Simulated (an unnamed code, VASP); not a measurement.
## One calculation of Si5Te, two programs

```
Si Te
1.0
     2.25355   -7.48533    0.00000
     2.25355    7.48533    0.00000
     0.00000    0.00000    3.86937
Si Te
5 1
Direct
  0.21341 0.78659 0.00000
  0.11999 0.88001 0.50000
  0.00000 0.00000 0.00000
  0.88001 0.11999 0.50000
  0.78659 0.21341 0.00000
  0.50000 0.50000 0.50000
```

Alike in both runs: functional PBE; k mesh 8 × 8 × 10; occupations gaussian, width 0.1 eV; no spin polarisation.

The unnamed code relaxed the structure, and its values are those at the end. VASP's run is a single point on that final structure, the one shown.

|  | VASP | unnamed code |
| --- | --- | --- |
| version | VASP 6.6.1 | unnamed code |
| potentials or method | VASP PAW PBE potentials, release 64 (Si, Te) | scalar-relativistic, plane waves, PAW |
| plane-wave cutoff (eV) | 520 | 420 |
| valence electrons in the cell | 26 | 36 |

|  | VASP | unnamed code | unnamed code less VASP |
| --- | --- | --- | --- |
| gap on the k mesh at the Fermi level (eV) | none | none | - |
| pressure (GPa) | 0.0 | 0.0 | +0.03 |
| rms of the force components (eV/Å) | 0.004 | 0.002 | -0.0019 |

A gap of «none» marks a metal or a gap that the smearing closes. VASP's potentials hold 26 valence electrons a cell and the unnamed code's 36, so a difference there can come from the potentials and not from the codes.

Spin-orbit coupling is off throughout.

How long it took:

- unnamed code: 14 min of wall time on 1 thread of an Arm Neoverse N1, started by `dft run input.yaml --threads 1 --pin off --max-ram 2560MiB --backend cpu --events-out ev --progress --plain --runs-dir out`.

Each time is that of a single run on a shared host, so it is rough. The unnamed code's time covers its whole relaxation, of 16 steps. The unnamed code was a development build. These times show the scale of the cost.
